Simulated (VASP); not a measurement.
Wanted: the native input for a VASP 6.6.1 run.

```
Task                   : single point
Functional             : PBEsol
Potentials or basis    : VASP PAW PBE potentials, release 64 (F, K_sv)
Cutoff                 : 520 eV
k mesh                 : 6 × 6 × 1
Occupations            : fermi-dirac, width 0.05 eV
Spin                   : no spin polarisation
Dipole correction      : no
Further INCAR settings : ALGO = Normal; EDIFF = 1e-06; NBANDS = 42; NELMDL = -8
```

The structure of KF lies in POSCAR:

```
KF
1.0
    2.6529820000      2.6529820000      0.0000000000
   -2.6529820000      2.6529820000      0.0000000000
    0.0000000000      0.0000000000     20.9589460000
F K
4 4
Direct
    0.4991630000      0.4984090000      0.3114670000
    0.4996200000      0.4990180000      0.5634760000
    0.0002100000      0.9980610000      0.4354560000
    0.0002050000      0.9992860000      0.6872910000
    0.9995420000      0.9981690000      0.3102480000
    0.9997520000      0.9983790000      0.5624570000
    0.5006010000      0.4982540000      0.4362120000
    0.5000480000      0.4985030000      0.6887090000
```

One way to write it, as run:

INCAR

```
  PREC = Accurate
  ENCUT = 520
  EDIFF = 1E-6
  ISMEAR = -1
  SIGMA = 0.05
  LREAL = False
  LASPH = True
  NELM = 120
  ALGO = Normal
  ISIF = 2
  LWAVE = False
  LCHARG = False
  GGA = PS
  NBANDS = 42
  GGA_COMPAT = False
  NELMDL = -8
```

KPOINTS

```
regular mesh
0
Gamma
  6 6 1
```

Potentials or basis: VASP PAW PBE potentials, release 64 (F, K_sv).

Run with:

```console
$ cat potpaw_PBE.64/F/POTCAR potpaw_PBE.64/K_sv/POTCAR > POTCAR
$ mpirun -np 1 vasp_std > vasp.out
```

It gave:

```yaml
Largest_force: 0.019 eV/Å
Band_gap_on_the_k_mesh: 5.34 eV, direct
```

Caveat: the PAW data sets were made with another functional, which shifts forces and pressure a little.

It took 5.3 min on 1 thread of Intel(R) Xeon(R) Platinum 8259CL CPU @ 2.50GHz (Skylake/Cascade Lake), with other jobs on the host, peak memory 0.44 GiB.
